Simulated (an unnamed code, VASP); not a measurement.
## TePtSe: VASP beside the unnamed code

File POSCAR:

```
TePtSe
1.0
    3.8309448379      0.0000000000      0.0000000000
   -1.9154724189      3.3176955501      0.0000000000
    0.0000000000      0.0000000000     30.2943254080
Pt Se Te
1 1 1
Direct
    0.0000000000      0.0000000000      0.2983312800
    0.3333333333      0.6666666667      0.3415820707
    0.6666666667      0.3333333333      0.2513426728
```

INCAR.step1

```
SYSTEM = TePtSe
PREC = Accurate ; ENCUT = 520
EDIFF = 1E-5 ; ISMEAR = 0
SIGMA = 0.01 ; LREAL = .False.
LASPH = .True. ; NELM = 80
ALGO = Normal ; ISIF = 2
LWAVE = .True. ; LCHARG = .False.
LDIPOL = .True. ; IDIPOL = 3
DIPOL = 0.5 0.5 0.297 ; NBANDS = 18
GGA = PE
```

Contents of INCAR.step2:

```
SYSTEM = TePtSe
PREC = Accurate ; ENCUT = 520
EDIFF = 1E-6 ; ISMEAR = 0
SIGMA = 0.01 ; LREAL = .False.
LASPH = .True. ; NELM = 80
ALGO = Normal ; ISIF = 2
LWAVE = .False. ; LCHARG = .False.
LDIPOL = .True. ; IDIPOL = 3
DIPOL = 0.5 0.5 0.297 ; GGA = PE
LHFCALC = .True. ; HFSCREEN = 0.2079
PRECFOCK = Normal ; NBANDS = 18
ISTART = 1
```

KPOINTS

```
Automatic mesh
0
Gamma
  6 6 1
  0 0 0
```

Input for the unnamed code:

```yaml
crystal:
  lattice:
    - [3.8309448379, 0.0, 0.0]
    - [-1.9154724189, 3.3176955501, 0.0]
    - [0.0, 0.0, 30.294325408]
  atoms:
    - { symbol: Pt, position: [0.0, 0.0, 0.29833128] }
    - { symbol: Se, position: [0.3333333333, 0.6666666667, 0.3415820707] }
    - { symbol: Te, position: [0.6666666667, 0.3333333333, 0.2513426728] }
  periodic: [true, true, false]
kpoints:
  mp_grid: { grid: [6, 6, 1] }
  band_path:
    path:
      - [0.0, 0.0, 0.0]
      - [0.5, 0.0, 0.0]
      - [0.3333333333, 0.3333333333, 0.0]
      - [0.2, 0.0, 0.0]
      - [0.265625, 0.265625, 0.0]
    npoints: 1
hamiltonian:
  xc: hse06
scf:
  occupations: { method: fixed }
  n_extra_bands: 4
output:
  forces: true
  stress: true
  eigenvalues: true
```

Change from the starting cell: hydrostatic strain -0.5%.

Alike in both runs: task single point; functional HSE06; k mesh 6 × 6 × 1; no spin polarisation.

|  | VASP | unnamed code |
| --- | --- | --- |
| version | VASP 6.6.1 | unnamed code |
| potentials or method | VASP PAW PBE potentials, release 64 (Pt, Se, Te) | plane waves, PAW |
| plane-wave cutoff (eV) | 520 | 420 |
| occupations | gaussian, width 0.01 eV | fixed |
| valence electrons in the cell | 22 | 50 |

The unnamed code gave:

| Quantity | Value |
| --- | --- |
| gap on the k mesh at the Fermi level (eV) | 1.46 |
| rms of the force components (eV/Å) | 0.131 |

Problem. What did VASP give for the same quantities?

Solution. gap on the k mesh at the Fermi level (eV): 1.45; rms of the force components (eV/Å): 0.147.

Atom by atom the forces differ by 0.019 eV/Å (rms over components). VASP's potentials hold 22 valence electrons a cell and the unnamed code's 50, so a difference there can come from the potentials and not from the codes. The unnamed code's warnings: stress exchange threshold loose, stress scf threshold loose.

Neither program's run includes spin-orbit coupling.

How long it took:

- unnamed code: 187 s of wall time on 4 threads of an Arm Neoverse V2, started by `dft run input.yaml --threads 4 --pin off --max-ram 5529MiB --backend cpu --events-out ev --progress --plain --runs-dir out`.

Each run was timed once on a shared host, so it is rough. A run may also have computed things that aren't shown. The unnamed code was a development build. These times show the scale of the cost.
